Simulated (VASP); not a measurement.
# Si3N4 (P6_3/m) in VASP: notebook

Runs on Si3N4. Level: PBE. Tasks: single point.

All numbers are computed with VASP 6.6.1; they aren't measurements. Logs are shortened: lines on timing, memory, paths and dates and some standing lists are left out, and cuts for length are marked.

### 1 The cell of the first run

Symmetry: P6_3/m, No. 176, hexagonal system. The conventional cell has a = 7.604 Å, b = 7.604 Å, c = 2.906 Å, α = 90.00°, β = 90.00°, γ = 120.00°. Si (site symmetry m) has 4 N at 1.73 to 1.74 Å within 2.3 Å. Within 2.3 Å of N (site symmetry m) lie 3 Si at 1.74 Å. N (site symmetry -6) has 3 Si at 1.73 Å within 2.3 Å.

### 2 Single point, PBE

INCAR

```
ALGO     = Normal         # electronic algorithm
EDIFF    = 1E-6           # SCF threshold, eV
ENCUT    = 600            # plane-wave cutoff, eV
GGA      = PE             # functional
GGA_COMPAT= False        
ISIF     = 2              # what is computed and relaxed
ISMEAR   = 0              # smearing method
LASPH    = True           # aspherical terms in the spheres
LCHARG   = True           # write CHGCAR
LELF     = True           # ELF
LREAL    = False          # projectors in reciprocal space
LVHAR    = True         
LWAVE    = False          # write WAVECAR
NBANDS   = 45             # bands
NELM     = 120            # most SCF steps
PREC     = Accurate       # precision mode
SIGMA    = 0.01           # smearing width, eV
```

KPOINTS

```
k-points
0
Gamma
  2 2 6
```

POSCAR

```
Si3N4
1.0
    7.6044000000      0.0000000000      0.0000000000
   -3.8022000000      6.5856035805      0.0000000000
    0.0000000000      0.0000000000      2.9063000000
Si N
6 8
Direct
    0.7684800000      0.1745600000      0.2500000000
    0.1745600000      0.4060800000      0.7500000000
    0.2315200000      0.8254400000      0.7500000000
    0.4060800000      0.2315200000      0.2500000000
    0.5939200000      0.7684800000      0.7500000000
    0.8254400000      0.5939200000      0.2500000000
    0.0305000000      0.3302400000      0.2500000000
    0.2997400000      0.9695000000      0.2500000000
    0.3302400000      0.2997400000      0.7500000000
    0.6697600000      0.7002600000      0.2500000000
    0.7002600000      0.0305000000      0.7500000000
    0.9695000000      0.6697600000      0.7500000000
    0.6666666667      0.3333333333      0.2500000000
    0.3333333333      0.6666666667      0.7500000000
```

Potentials or basis: VASP PAW PBE potentials, release 64 (Si, N).

Launch:

```sh
$ cat potpaw_PBE.64/Si/POTCAR potpaw_PBE.64/N/POTCAR > POTCAR
$ mpirun -np 1 vasp_std > vasp.out
```

OUTCAR:

```text
EDIFF = 1E-6
   ENCUT = 600
   GGA = PE
   ISIF = 2
   ISMEAR = 0
   LASPH = True
   LREAL = False
   NELM = 120
   PREC = Accurate

 ion  position               nearest neighbor table
   1  0.768  0.175  0.250-  13 1.73  11 1.74  11 1.74   7 1.74   6 3.00   4 3.00   5 3.05   5 3.05
                             2 3.05   2 3.05
   2  0.175  0.406  0.750-  14 1.73   7 1.74   7 1.74   9 1.74   3 3.00   5 3.00   1 3.05   1 3.05
                             4 3.05   4 3.05
   3  0.232  0.825  0.750-  14 1.73   8 1.74   8 1.74  12 1.74   2 3.00   5 3.00   4 3.05   4 3.05
                             6 3.05   6 3.05
   4  0.406  0.232  0.250-  13 1.73   9 1.74   9 1.74   8 1.74   6 3.00   1 3.00   3 3.05   3 3.05
                             2 3.05   2 3.05
   5  0.594  0.768  0.750-  14 1.73  10 1.74  10 1.74  11 1.74   2 3.00   3 3.00   1 3.05   1 3.05
                             6 3.05   6 3.05
   6  0.825  0.594  0.250-  13 1.73  12 1.74  12 1.74  10 1.74   1 3.00   4 3.00   3 3.05   3 3.05
                             5 3.05   5 3.05
   7  0.031  0.330  0.250-   2 1.74   2 1.74   1 1.74
   8  0.300  0.969  0.250-   3 1.74   3 1.74   4 1.74
   9  0.330  0.300  0.750-   4 1.74   4 1.74   2 1.74
  10  0.670  0.700  0.250-   5 1.74   5 1.74   6 1.74
  11  0.700  0.031  0.750-   1 1.74   1 1.74   5 1.74
  12  0.969  0.670  0.750-   6 1.74   6 1.74   3 1.74
  13  0.667  0.333  0.250-   1 1.73   6 1.73   4 1.73
  14  0.333  0.667  0.750-   3 1.73   2 1.73   5 1.73

  LATTYP: Found a hexagonal cell.
 ALAT       =     7.6044000000
 C/A-ratio  =     0.3821866288

  Lattice vectors:

 A1 = (   7.6044000000,   0.0000000000,   0.0000000000)
 A2 = (  -3.8022000000,   6.5856035805,   0.0000000000)
 A3 = (   0.0000000000,   0.0000000000,   2.9063000000)

Analysis of symmetry for initial positions (statically):
=====================================================================
 Subroutine PRICEL returns:
 Original cell was already a primitive cell.

 Routine SETGRP: Setting up the symmetry group for a
 hexagonal supercell.

 Subroutine GETGRP returns: Found 12 space group operations
 (whereof  6 operations were pure point group operations)
 out of a pool of 24 trial point group operations.

The static configuration has the point symmetry S_6 .
 The point group associated with its full space group is C_6h.
[... 131 lines left out ...]
   PSTRESS=    0.0 pullay stress
   NELECT =      64.0000    total number of electrons
   NUPDOWN=      -1.0000    fix difference up-down
   EMIN   =  10.00;   EMAX   =-10.00  energy-range for DOS
   EFERMI =   0.00;   METHOD = LEGACY
   ISMEAR =     0;   SIGMA  =   0.01  broadening in eV -4-tet -1-fermi 0-gaus
   EFERMI_NEDOS =   21; number of points for ismear=-14 and -15
   IALGO  =     38    algorithm
   IMIX   =      4    mixing-type and parameters
     AMIX     =   0.40;   BMIX     =  1.00
     AMIX_MAG =   1.60;   BMIX_MAG =  1.00
  volume/ion in A,a.u.               =      10.40        70.16
  Fermi-wavevector in a.u.,A,eV,Ry     =   1.244900  2.352520 21.085986  1.549776
  Thomas-Fermi vector in A             =   2.379146
   LORBIT       =      0    0 simple, 1 ext, 2 COOP (PROOUT), +10 PAW based schemes
   GGA     = PE    functional components
   LHFCALC =     F    Hartree Fock is set to
   AEXX    =    0.0000 exact exchange contribution
   IVDW    =     0    specifies the selected vdW correction
   LEPSILON=     F    determine dielectric tensor
   LRPA    =     F    only Hartree local field effects (RPA)
 non-spin polarized calculation
 Gauss-broadening in eV      SIGMA  =   0.01
  energy-cutoff  :      600.00
  volume of cell :      145.55
 maximum number of plane-waves:      4876
 NGX is ok and might be reduce to    64

 number of electron      63.9999994 magnetization

 Free energy of the ion-electron system (eV)
  ---------------------------------------------------
  ext. energy  EPLUGINS =         0.00000000
  ---------------------------------------------------
  free energy    TOTEN  =      -114.48707707 eV

  energy without entropy =     -114.48707707  energy(sigma->0) =     -114.48707707

 E-fermi :   6.8463     XC(G=0): -10.8079

 val. band max:        6.7833854073   @ k =   0.0000   0.0000   0.1667
 cond. band min:      11.0961256557   @ k =   0.0000   0.0000   0.0000
 fundamental gap:      4.3127402485
 Fermi energy:         6.8463242413

 k-point     1 :       0.0000    0.0000    0.0000
  band No.  band energies     occupation
      1     -11.4559      2.00000
      2      -9.9956      2.00000
      3      -9.9956      2.00000
      4      -9.3492      2.00000
      5      -9.2236      2.00000
      6      -9.2236      2.00000
[... 365 lines left out ...]
     43      14.2468      0.00000
     44      14.2468      0.00000
 [bands above 44 left out]

------------------------ aborting loop because EDIFF is reached ----------------------------------------

  FORCE on cell =-STRESS in cart. coord.  units (eV):
  Direction    XX          YY          ZZ          XY          YZ          ZX
  --------------------------------------------------------------------------------------
  -------------------------------------------------------------------------------------
  Total        4.6797496      4.6797496      4.7414104     -0.0000000      0.0000000      0.0000000
  in kB       51.5148234     51.5148234     52.1935873     -0.0000005      0.0000000      0.0000000
  external PRESSURE =      51.7410780 kB  Pullay stress =       0.0000000 kB

 VOLUME and BASIS-vectors are now :
 -----------------------------------------------------------------------------
  energy-cutoff  :      600.00
  volume of cell :      145.55
      direct lattice vectors                 reciprocal lattice vectors
     7.604400000  0.000000000  0.000000000     0.131502814  0.075923185  0.000000000
    -3.802200000  6.585603580  0.000000000     0.000000000  0.151846370  0.000000000
     0.000000000  0.000000000  2.906300000     0.000000000  0.000000000  0.344080102

 POSITION                                       TOTAL-FORCE (eV/Angst)
 -----------------------------------------------------------------------------------
      5.18012      1.14958      0.72657        -0.025841      0.005245     -0.000000
     -0.21657      2.67428      2.17972        -0.008378      0.025001     -0.000000
     -1.37792      5.43602      2.17972         0.025841     -0.005245      0.000000
      2.20771      1.52470      0.72657         0.017462      0.019756      0.000000
      1.59449      5.06090      2.17972        -0.017462     -0.019756     -0.000000
      4.01877      3.91132      0.72657         0.008378     -0.025001      0.000000
     -1.02370      2.17483      0.72657        -0.014250     -0.041638     -0.000000
     -1.40689      6.38474      0.72657        -0.028935      0.033160     -0.000000
      1.37161      1.97397      2.17972        -0.043185     -0.008479     -0.000000
      2.43059      4.61163      0.72657         0.043185      0.008479      0.000000
      5.20909      0.20086      2.17972         0.028935     -0.033160      0.000000
      4.82590      4.41077      2.17972         0.014250      0.041638     -0.000000
      3.80220      2.19520      0.72657         0.000000      0.000000      0.000000
     -0.00000      4.39040      2.17972         0.000000      0.000000     -0.000000
 -----------------------------------------------------------------------------------
    total drift:                                0.000000     -0.000000      0.000000

  FREE ENERGIE OF THE ION-ELECTRON SYSTEM (eV)
  ---------------------------------------------------
  free  energy   TOTEN  =      -114.4870770652 eV

  energy  without entropy=     -114.4870770652  energy(sigma->0) =     -114.48707707
```

OSZICAR:

```text
N       E                     dE             d eps       ncg     rms          rms(c)
DAV:   1     0.310595674733E+03    0.31060E+03   -0.34374E+04   720   0.148E+03
DAV:   2    -0.105320824094E+03   -0.41592E+03   -0.39582E+03   946   0.312E+02
DAV:   3    -0.130888188683E+03   -0.25567E+02   -0.25376E+02   928   0.804E+01
DAV:   4    -0.131300531678E+03   -0.41234E+00   -0.41091E+00   896   0.104E+01
DAV:   5    -0.131310431899E+03   -0.99002E-02   -0.98894E-02   899   0.157E+00    0.296E+01
DAV:   6    -0.114611670104E+03    0.16699E+02   -0.58723E+01   883   0.325E+01    0.132E+01
DAV:   7    -0.114534387820E+03    0.77282E-01   -0.32577E+00   920   0.807E+00    0.625E+00
DAV:   8    -0.114485420971E+03    0.48967E-01   -0.17399E-01   864   0.214E+00    0.222E+00
DAV:   9    -0.114484405260E+03    0.10157E-02   -0.37824E-02   888   0.101E+00    0.312E-01
DAV:  10    -0.114486195278E+03   -0.17900E-02   -0.43812E-03   824   0.290E-01    0.185E-01
DAV:  11    -0.114486996949E+03   -0.80167E-03   -0.10224E-03   824   0.169E-01    0.311E-02
DAV:  12    -0.114487054544E+03   -0.57596E-04   -0.74135E-05   888   0.470E-02    0.114E-02
DAV:  13    -0.114487071944E+03   -0.17399E-04   -0.21097E-05   811   0.226E-02    0.526E-03
DAV:  14    -0.114487076235E+03   -0.42911E-05   -0.41460E-06   816   0.114E-02    0.318E-03
DAV:  15    -0.114487077065E+03   -0.83049E-06   -0.18220E-06   632   0.557E-03
   1 F= -.11448708E+03 E0= -.11448708E+03  d E =-.294137E-20
```

stdout:

```text
POSCAR found type information on POSCAR SiN
 POSCAR found :  2 types and      14 ions
 scaLAPACK will be used
 LDA part: xc-table for (Slater+PW92), standard interpolation
 POSCAR, INCAR and KPOINTS ok, starting setup
 FFT: planning ... GRIDC
 FFT: planning ... GRID_SOFT
 FFT: planning ... GRID
 WAVECAR not read
 entering main loop
```

It took 72 s on 1 thread of AMD EPYC 7R13 (Zen 3), shared host; peak memory 0.28 GiB.

What came out:

```yaml
Free_energy: -114.4871 eV
Pressure: 5.2 GPa
Largest_force: 0.044 eV/Å
Band_gap_on_the_k_mesh: 4.31 eV (least direct gap 4.51 eV)
```

Forces on the atoms (eV/Å):
```
Si  -0.026  0.005  0.000
Si  -0.008  0.025  0.000
Si   0.026 -0.005  0.000
Si   0.017  0.020  0.000
Si  -0.017 -0.020  0.000
Si   0.008 -0.025  0.000
N   -0.014 -0.042  0.000
N   -0.029  0.033  0.000
N   -0.043 -0.008  0.000
N    0.043  0.008  0.000
N    0.029 -0.033  0.000
N    0.014  0.042  0.000
N    0.000  0.000  0.000
N    0.000  0.000  0.000
```

Levels at points of the mesh, in eV from the valence-band top:
| k point | band 29 | band 30 | band 31 | band 32 | band 33 | band 34 | band 35 | band 36 |
| --- | --- | --- | --- | --- | --- | --- | --- | --- |
| (0.00, 0.00, 0.00) | -1.30 | -0.46 | -0.40 | -0.20 | 4.31 | 4.75 | 4.89 | 4.89 |
| (0.50, 0.00, 0.00) | -1.36 | -0.79 | -0.33 | -0.26 | 4.62 | 4.71 | 4.86 | 5.28 |
| (0.00, 0.00, 0.50) | -1.64 | -1.64 | -1.35 | -1.35 | 4.71 | 4.71 | 4.71 | 4.71 |
| (0.50, 0.00, 0.50) | -1.51 | -1.51 | -1.06 | -1.06 | 4.79 | 4.79 | 5.85 | 5.85 |

Caveat: the k points lie up to 0.48 Å⁻¹ apart. A k mesh can miss the band edges.

### 3 Single point, PBE

INCAR

```
SYSTEM = Si3N4
PREC = Accurate
ENCUT = 600
EDIFF = 1E-6
ISMEAR = 0
SIGMA = 0.01
LREAL = .FALSE.
LASPH = .TRUE.
NELM = 120
ALGO = Normal
ISIF = 2
LWAVE = .FALSE.
LCHARG = .FALSE.
GGA = PE
NBANDS = 45
GGA_COMPAT = .FALSE.
```

KPOINTS

```
regular mesh
0
G
  2 2 6
  0 0 0
```

POSCAR is that of step 2.

Potentials or basis: VASP PAW PBE potentials, release 64 (Si, N).

Launch:

```sh
$ cat potpaw_PBE.64/Si/POTCAR potpaw_PBE.64/N/POTCAR > POTCAR
$ mpirun -np 1 vasp_std > vasp.out
```

Wall time 68 s (1 thread of AMD EPYC 7R13 (Zen 3), shared host); peak memory 0.27 GiB.

The run converged. Its results:

* Free energy: -114.4871 eV
* Pressure: 5.2 GPa
* Largest force: 0.044 eV/Å
* Band gap on the k mesh: 4.31 eV (least direct gap 4.51 eV)

Forces on the atoms (eV/Å):
```
Si  -0.026  0.005  0.000
Si  -0.008  0.025  0.000
Si   0.026 -0.005  0.000
Si   0.017  0.020  0.000
Si  -0.017 -0.020  0.000
Si   0.008 -0.025  0.000
N   -0.014 -0.042  0.000
N   -0.029  0.033  0.000
N   -0.043 -0.008  0.000
N    0.043  0.008  0.000
N    0.029 -0.033  0.000
N    0.014  0.042  0.000
N    0.000  0.000  0.000
N    0.000  0.000  0.000
```

Levels at points of the mesh, in eV from the valence-band top:
| k point | band 29 | band 30 | band 31 | band 32 | band 33 | band 34 | band 35 | band 36 |
| --- | --- | --- | --- | --- | --- | --- | --- | --- |
| (0.00, 0.00, 0.00) | -1.30 | -0.46 | -0.40 | -0.20 | 4.31 | 4.75 | 4.89 | 4.89 |
| (0.50, 0.00, 0.00) | -1.36 | -0.79 | -0.33 | -0.26 | 4.62 | 4.71 | 4.86 | 5.28 |
| (0.00, 0.00, 0.50) | -1.64 | -1.64 | -1.35 | -1.35 | 4.71 | 4.71 | 4.71 | 4.71 |
| (0.50, 0.00, 0.50) | -1.51 | -1.51 | -1.06 | -1.06 | 4.79 | 4.79 | 5.85 | 5.85 |

Caveat: the k points lie up to 0.48 Å⁻¹ apart.
